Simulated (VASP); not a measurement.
## MnO: single point with RPBE+D4

The system is MnO.

```xyz
2
Lattice="0.0000 2.1939 2.1939 2.1939 0.0000 2.1939 2.1939 2.1939 0.0000" Properties=species:S:1:pos:R:3 pbc="T T T"
Mn    0.0000    0.0000    0.0000
O     2.1939    2.1939    2.1939
```

```
Program             : VASP 6.6.1
Task                : single point
Functional          : RPBE
Dispersion          : D4
Potentials or basis : VASP PAW PBE potentials, release 64 (Mn_sv, O_h)
Cutoff              : 1340 eV
k mesh              : 10 × 10 × 10
Occupations         : fermi-dirac, width 0.05 eV
Spin                : collinear spin, ferromagnetic start
Starting moments    : [4.0, 0.0] μB
```

```
Pressure                                              : 3.6 GPa
Net moment                                            : 4.76 μB per cell
Site moments                                          : Mn +4.16; O +0.16 μB
Valence electrons inside the program's atomic spheres : Mn 12.84; O 3.35
Dispersion energy per atom                            : -0.689 eV
```

Levels at points of the mesh, in eV from the Fermi level:
Spin up:
```
           k point  band 11  band 12  band 13  band 14  band 15  band 16
(0.00, 0.00, 0.00)    -3.36    -2.79    -2.79    -0.42    14.02    16.49
(0.50, 0.00, 0.00)    -1.94     0.23     0.23     3.49     8.04    12.09
(0.50, 0.50, 0.00)    -2.10    -2.10    -1.93     5.27     7.99    10.50
```
Spin down:
```
           k point  band 4  band 5  band 6  band 7  band 8  band 9  band 10  band 11  band 12  band 13
(0.00, 0.00, 0.00)  -45.79  -20.31   -3.61   -3.61   -3.61    0.72     0.72     0.72     1.00     1.38
(0.50, 0.00, 0.00)  -45.80  -19.29   -7.72   -5.16   -5.16    1.98     2.03     2.03     3.78     3.78
(0.50, 0.50, 0.00)  -45.82  -19.34   -6.77   -4.61   -4.61   -0.95     2.00     2.27     2.49     2.49
```

Run time: 3.2 min on 1 thread of Intel(R) Xeon(R) Platinum 8375C CPU @ 2.90GHz (Ice Lake) (shared host), peak memory 0.37 GiB.

Caveat: the cell stands under pressure; the PAW data sets were made with another functional, which shifts forces and pressure a little; a cell with one magnetic atom can't hold antiferromagnetic order, which such compounds often take; semilocal functionals often make such compounds metallic where correlation or magnetic order opens a gap, which also shifts bond lengths. With open d or f shells a metallic result of RPBE can be an artefact of self-interaction; +U or a hybrid may open a gap.
